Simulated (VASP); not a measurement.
# Al16NiN16 (a cell with a defect) in VASP: further runs, part 2 of 2

VASP 6.6.1.

## (3) Relaxation of the atoms, PBE

INCAR reads:

```
SYSTEM = Al16NiN16
ALGO = Normal ; EDIFF = 1E-7
EDIFFG = -0.02 ; ENCUT = 520
GGA = PE ; GGA_COMPAT = .FALSE.
IBRION = 2 ; ISIF = 2
ISMEAR = -1 ; LASPH = .TRUE.
LCHARG = .FALSE. ; LREAL = Auto
LWAVE = .FALSE. ; NELM = 120
NELMIN = 4 ; NSW = 90
PREC = Accurate ; SIGMA = 0.01
```

KPOINTS reads:

```
k-points
0
G
  1 1 1
  0 0 0
```

POSCAR reads:

```
Al16NiN16
1.0
    6.2595139100      0.0000000600      0.0000000000
   -3.1297570100      5.4208980300      0.0000000000
    0.0000000000      0.0000000000     10.0348065900
Al N Ni
16 16 1
Direct
    0.3333333300      0.1666666700      0.2496176900
    0.1769475500      0.3522009800      0.5059426400
    0.3358638000      0.1679187500      0.7474375600
    0.1666666700      0.3333333300      0.9996176900
    0.3344864500      0.6672560800      0.2423894800
    0.1769286500      0.8247572800      0.5059264600
    0.3344909700      0.6672343000      0.7536678000
    0.1666666700      0.8333333300      0.9996176900
    0.8333333300      0.1666666700      0.2496176900
    0.6677452400      0.3338792300      0.4988986100
    0.8337871200      0.1679324800      0.7474046200
    0.6678012700      0.3338958200      0.9938847100
    0.8333333300      0.6666666700      0.2496176900
    0.6495055000      0.8247555800      0.5059715700
    0.8337784900      0.6658237100      0.7474072500
    0.6666666700      0.8333333300      0.9996176900
    0.3333333300      0.1666666700      0.4403823100
    0.1666666700      0.3333333300      0.1903823100
    0.3343304500      0.1671649100      0.9392259000
    0.1695036700      0.3372401700      0.6954746000
    0.3344761200      0.6672500800      0.4369650700
    0.1666666700      0.8333333300      0.1903823100
    0.3344721200      0.6672438400      0.9419186400
    0.1694889100      0.8322291100      0.6954660600
    0.8333333300      0.1666666700      0.4403823100
    0.6678101100      0.3339056600      0.1858981800
    0.8345380200      0.1671899800      0.9391924300
    0.6677865900      0.3338749400      0.6925286800
    0.8333333300      0.6666666700      0.4403823100
    0.6666666700      0.8333333300      0.1903823100
    0.8345229700      0.6673346600      0.9391969800
    0.6644806700      0.8322256000      0.6954901900
    0.0000000000      0.0000000000      0.0950000000
```

Potentials or basis: VASP PAW PBE potentials, release 64 (Al, N, Ni).

Run with:

```bash
> cat potpaw_PBE.64/Al/POTCAR potpaw_PBE.64/N/POTCAR potpaw_PBE.64/Ni/POTCAR > POTCAR
> mpirun -np 1 vasp_gam > vasp.out
```

OUTCAR:

```text
SYSTEM = Al16NiN16
   EDIFF = 1E-7
   EDIFFG = -0.02
   ENCUT = 520
   GGA = PE
   IBRION = 2
   ISIF = 2
   ISMEAR = -1
   LASPH = .TRUE.
   LREAL = Auto
   NELM = 120
   NELMIN = 4
   NSW = 90
   PREC = Accurate

 ion  position               nearest neighbor table
   1  0.333  0.167  0.250-  18 1.90  22 1.90  17 1.91  26 1.92  33 2.38  10 3.09   4 3.09   8 3.09
                            13 3.13  13 3.13   9 3.13   9 3.13   5 3.13   5 3.13  12 3.14   6 3.17
   2  0.177  0.352  0.506-  21 1.84  20 1.90  17 1.97  25 1.98  14 2.96   6 2.96   7 3.02  11 3.06
                             3 3.06  10 3.13  10 3.13   5 3.15   1 3.17   9 3.18   6 3.30  14 3.30
   3  0.336  0.168  0.747-  28 1.88  20 1.89  24 1.89  19 1.92   2 3.06   6 3.06  12 3.06  10 3.08
                             8 3.11   4 3.11  15 3.12  11 3.12   7 3.13   7 3.13  11 3.14  15 3.14
   4  0.167  0.333  1.000-  27 1.90  23 1.90  19 1.91  18 1.91  33 2.04   5 3.04   7 3.06   1 3.09
                             9 3.09  11 3.11   3 3.11  12 3.12  16 3.13  16 3.13   8 3.13   8 3.13
   5  0.334  0.667  0.242-  30 1.87  22 1.88  18 1.88  21 1.95  16 3.03   8 3.03   4 3.04   9 3.13
                            13 3.13   1 3.13   1 3.13  13 3.14   9 3.14   6 3.15   2 3.15  14 3.15
   6  0.177  0.825  0.506-  21 1.84  24 1.90  17 1.97  29 1.98   2 2.96  14 2.96   7 3.02  15 3.06
                             3 3.06  10 3.13  10 3.13   5 3.15   1 3.17  13 3.18  14 3.30   2 3.30
   7  0.334  0.667  0.754-  32 1.88  20 1.88  24 1.88  23 1.89  14 3.02   2 3.02   6 3.02  16 3.06
                             4 3.06   8 3.06  15 3.13   3 3.13  11 3.13   3 3.13  11 3.13  15 3.13
[... 463 lines left out ...]
 number of electron     138.0000004 magnetization

------------------------ aborting loop because EDIFF is reached ----------------------------------------
[... 129 lines left out ...]
--------------------------------------- Ionic step       18  -------------------------------------------

 number of electron     138.0000005 magnetization

 Free energy of the ion-electron system (eV)
  ---------------------------------------------------
  ext. energy  EPLUGINS =         0.00000000
  ---------------------------------------------------
  free energy    TOTEN  =      -229.32270780 eV

  energy without entropy =     -229.32270780  energy(sigma->0) =     -229.32270780

 E-fermi :   8.5330     XC(G=0): -11.0036

 val. band max:        8.2578573372   @ k =   0.0000   0.0000   0.0000
 cond. band min:      10.3454536638   @ k =   0.0000   0.0000   0.0000
 fundamental gap:      2.0875963266
 Fermi energy:         8.5330342321

 k-point     1 :       0.0000    0.0000    0.0000
  band No.  band energies     occupation
      1      -8.7310      2.00000
      2      -7.8931      2.00000
      3      -7.7790      2.00000
      4      -6.8372      2.00000
      5      -6.7747      2.00000
      6      -6.7744      2.00000
[... 73 lines left out ...]
     80      12.2220      0.00000
     81      12.3035      0.00000
 [bands above 81 left out]

------------------------ aborting loop because EDIFF is reached ----------------------------------------

  FORCE on cell =-STRESS in cart. coord.  units (eV):
  Direction    XX          YY          ZZ          XY          YZ          ZX
  --------------------------------------------------------------------------------------
  -------------------------------------------------------------------------------------
  Total       25.2252024     25.2185927     -6.4579032      0.0062386     -0.0062675     -0.0114148
  in kB      118.6928029    118.6617025    -30.3865403      0.0293548     -0.0294908     -0.0537104
  external PRESSURE =      68.9893217 kB  Pullay stress =       0.0000000 kB
[... 48 lines left out ...]
  FREE ENERGIE OF THE ION-ELECTRON SYSTEM (eV)
  ---------------------------------------------------
  free  energy   TOTEN  =      -229.3227077965 eV

  energy  without entropy=     -229.3227077965  energy(sigma->0) =     -229.32270780

 reached required accuracy - stopping structural energy minimisation
```

OSZICAR:

```text
N       E                     dE             d eps       ncg     rms          rms(c)
DAV:   1     0.129948692598E+04    0.12995E+04   -0.72118E+04   172   0.161E+03
DAV:   2    -0.765210087201E+02   -0.13760E+04   -0.12780E+04   210   0.386E+02
DAV:   3    -0.259911395484E+03   -0.18339E+03   -0.18021E+03   208   0.153E+02
[... 210 lines left out ...]
DAV:   4    -0.229322714901E+03    0.18041E-04   -0.85077E-05   232   0.809E-02    0.222E-02
DAV:   5    -0.229322707225E+03    0.76758E-05   -0.45098E-05   256   0.452E-02    0.688E-03
DAV:   6    -0.229322707835E+03   -0.61019E-06   -0.10012E-05   200   0.118E-02    0.527E-03
DAV:   7    -0.229322707845E+03   -0.10299E-07   -0.14715E-06   216   0.472E-03    0.269E-03
DAV:   8    -0.229322707796E+03    0.48933E-07   -0.16466E-07   104   0.215E-03
  18 F= -.22932271E+03 E0= -.22932271E+03  d E =-.184287E-03
```

It took 31 min on 1 thread of Intel Xeon 8259CL, shared host; peak memory 0.48 GiB.

What came out:

```
Free energy                  : -229.3227 eV
Energy gained by relaxing    : 83.6 meV/atom
Ionic steps                  : 18
Pressure after relaxing      : 6.9 GPa
Largest force after relaxing : 0.016 eV/Å
Band gap on the k mesh       : 2.09 eV
```

Forces on the atoms (eV/Å):
```
Al  -0.003 -0.002 -0.003
Al   0.000 -0.001 -0.006
Al  -0.001  0.000  0.002
Al  -0.001  0.014  0.003
Al   0.005  0.003  0.005
Al  -0.001  0.001 -0.006
Al   0.000  0.000  0.006
Al   0.011 -0.007  0.003
Al   0.005 -0.002 -0.004
Al   0.001  0.001 -0.012
Al  -0.002  0.000  0.002
Al   0.000  0.000 -0.006
Al   0.001  0.005 -0.004
Al   0.002  0.001 -0.006
Al  -0.001 -0.002  0.002
Al  -0.013 -0.007  0.004
N    0.002  0.001  0.011
N    0.001 -0.015  0.003
N    0.000  0.000 -0.008
N   -0.001 -0.007 -0.002
N   -0.003 -0.002  0.005
N   -0.012  0.009  0.003
N    0.001  0.000  0.006
N   -0.006  0.003 -0.002
N   -0.004  0.002  0.011
N    0.000  0.000  0.002
N    0.000  0.001 -0.009
N   -0.002 -0.001 -0.007
N    0.000 -0.004  0.011
N    0.011  0.006  0.003
N    0.001  0.000 -0.009
N    0.005  0.003 -0.002
Ni   0.002  0.001  0.006
```

The path:
```tsv
step	energy change (eV)	largest force (eV/Å)	pressure (GPa)
1	0.0000	4.8581	8.24
2	-1.2006	4.8766	7.12
3	-1.6841	2.5401	6.70
4	-2.4092	1.7827	6.63
5	-2.4601	1.4134	6.74
6	-2.6661	0.7514	6.94
7	-2.6756	0.5736	6.87
8	-2.7330	0.2588	6.90
9	-2.7330	0.2573	6.90
10	-2.7468	0.2337	6.90
11	-2.7470	0.2352	6.90
12	-2.7541	0.0787	6.90
13	-2.7549	0.1184	6.90
14	-2.7574	0.0871	6.90
15	-2.7574	0.0902	6.90
16	-2.7584	0.0410	6.90
17	-2.7584	0.0291	6.90
18	-2.7586	0.0156	6.90
```

Final structure:
```yaml
crystal:
  lattice:
    - [6.25951, 0.00000, 0.00000]
    - [-3.12976, 5.42090, 0.00000]
    - [0.00000, 0.00000, 10.03481]
  atoms:
    - { symbol: Al, position: [0.35215, 0.17607, 0.25550] }
    - { symbol: Al, position: [0.16811, 0.33509, 0.49702] }
    - { symbol: Al, position: [0.33389, 0.16694, 0.74454] }
    - { symbol: Al, position: [0.16861, 0.33609, 0.99139] }
    - { symbol: Al, position: [0.33383, 0.66691, 0.24841] }
    - { symbol: Al, position: [0.16811, 0.83301, 0.49702] }
    - { symbol: Al, position: [0.33411, 0.66705, 0.74337] }
    - { symbol: Al, position: [0.16861, 0.83252, 0.99139] }
    - { symbol: Al, position: [0.82474, 0.17605, 0.25556] }
    - { symbol: Al, position: [0.66741, 0.33370, 0.50337] }
    - { symbol: Al, position: [0.83423, 0.16692, 0.74452] }
    - { symbol: Al, position: [0.66742, 0.33371, 0.99214] }
    - { symbol: Al, position: [0.82474, 0.64869, 0.25556] }
    - { symbol: Al, position: [0.66594, 0.83297, 0.49702] }
    - { symbol: Al, position: [0.83423, 0.66729, 0.74452] }
    - { symbol: Al, position: [0.66496, 0.83248, 0.99137] }
    - { symbol: N, position: [0.33738, 0.16869, 0.44498] }
    - { symbol: N, position: [0.17446, 0.34808, 0.19379] }
    - { symbol: N, position: [0.33692, 0.16846, 0.93467] }
    - { symbol: N, position: [0.16740, 0.33360, 0.68881] }
    - { symbol: N, position: [0.33402, 0.66701, 0.44203] }
    - { symbol: N, position: [0.17446, 0.82638, 0.19379] }
    - { symbol: N, position: [0.33404, 0.66702, 0.93530] }
    - { symbol: N, position: [0.16740, 0.83380, 0.68881] }
    - { symbol: N, position: [0.83239, 0.16867, 0.44502] }
    - { symbol: N, position: [0.66726, 0.33363, 0.18662] }
    - { symbol: N, position: [0.83266, 0.16842, 0.93466] }
    - { symbol: N, position: [0.66747, 0.33373, 0.69164] }
    - { symbol: N, position: [0.83239, 0.66371, 0.44502] }
    - { symbol: N, position: [0.65274, 0.82637, 0.19389] }
    - { symbol: N, position: [0.83266, 0.66423, 0.93466] }
    - { symbol: N, position: [0.66754, 0.83377, 0.68881] }
    - { symbol: Ni, position: [0.00048, 0.00024, 0.15007] }
```

Levels at points of the mesh, in eV from the valence-band top:
```csv
k point,band 65,band 66,band 67,band 68,band 69,band 70,band 71,band 72,band 73,band 74
"(0.00, 0.00, 0.00)",-1.19,-0.98,-0.98,0.00,0.00,2.09,2.65,3.36,3.37,3.38
```

Caveat: the k points lie up to 1.16 Å⁻¹ apart. Spin polarisation is off, so any magnetic state and its effect on volume and gap are missing.
